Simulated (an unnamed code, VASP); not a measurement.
# MoS2 in VASP and in the unnamed code

INCAR

```
ALGO = Normal ; DIPOL = 0.5 0.5 0.643
EDIFF = 1E-6 ; ENCUT = 400
GGA = PS ; GGA_COMPAT = False
IDIPOL = 3 ; ISIF = 2
ISMEAR = 0 ; LASPH = True
LCHARG = False ; LDIPOL = True
LREAL = False ; LWAVE = False
NBANDS = 20 ; NELM = 120
NELMDL = -8 ; PREC = Accurate
SIGMA = 0.04
```

The input KPOINTS:

```
k-points
0
Gamma
  12 12 1
```

Contents of POSCAR:

```
MoS2
1.0
    3.1405516457      0.0000000000      0.0000000000
   -1.5702758228      2.7197975071      0.0000000000
    0.0000000000      0.0000000000     25.4148492193
S Mo
2 1
Direct
    0.3333333333      0.6666666667      0.5808462692
    0.3333333333      0.6666666667      0.7049649684
    1.0000000000      0.0000000000      0.6437410378
```

Input for the unnamed code:

```yaml
crystal:
  lattice:
    - [3.1405516457, 0.0, 0.0]
    - [-1.5702758228, 2.7197975071, 0.0]
    - [0.0, 0.0, 25.4148492193]
  atoms:
    - { symbol: S, position: [0.3333333333, 0.6666666667, 0.5808462692] }
    - { symbol: Mo, position: [1.0, 0.0, 0.6437410378] }
    - { symbol: S, position: [0.3333333333, 0.6666666667, 0.7049649684] }
basis:
  ecutwfc: 420
kpoints:
  mp_grid: { grid: [12, 12, 1] }
hamiltonian:
  xc: pbesol
scf:
  occupations: { method: gaussian, width: 0.04 }
  n_extra_bands: 7
  max_iter: 160
output:
  forces: true
  eigenvalues: true
  write_density: true
  write_potential: true
  elf: true
  volumetric_format: npy
efield:
  axis: 3
  dipole_correction: true
```

Alike in both runs: task single point; functional PBEsol; k mesh 12 × 12 × 1; occupations gaussian, width 0.04 eV; no spin polarisation.

```csv
,VASP,unnamed code
version,VASP 6.6.1,unnamed code
potentials or method,"VASP PAW PBE potentials, release 64 (S, Mo_sv)","scalar-relativistic, plane waves, PAW"
plane-wave cutoff (eV),400,420
valence electrons in the cell,26,26
```

The unnamed code gave:

```
gap on the k mesh at the Fermi level (eV) : 1.84
least direct gap on the mesh (eV)         : 1.84
rms of the force components (eV/Å)        : 0.309
```

**Question.** Estimate VASP's values.

**Answer.** gap on the k mesh at the Fermi level (eV): 1.84; least direct gap on the mesh (eV): 1.84; rms of the force components (eV/Å): 0.308.

VASP's potentials were made for PBE, not for PBEsol.

Run times:

- unnamed code: 3.5 s of wall time on 2 threads of an Intel Xeon 6975P-C (Granite Rapids), started by `dft run input.yaml --threads 2 --pin off --max-ram 5120MiB --backend cpu --events-out ev --progress --plain --runs-dir out`.

Each run was timed once on a shared host, so it is rough. A time includes anything else that the run computed. The unnamed code was a development build. These times show the scale of the cost.
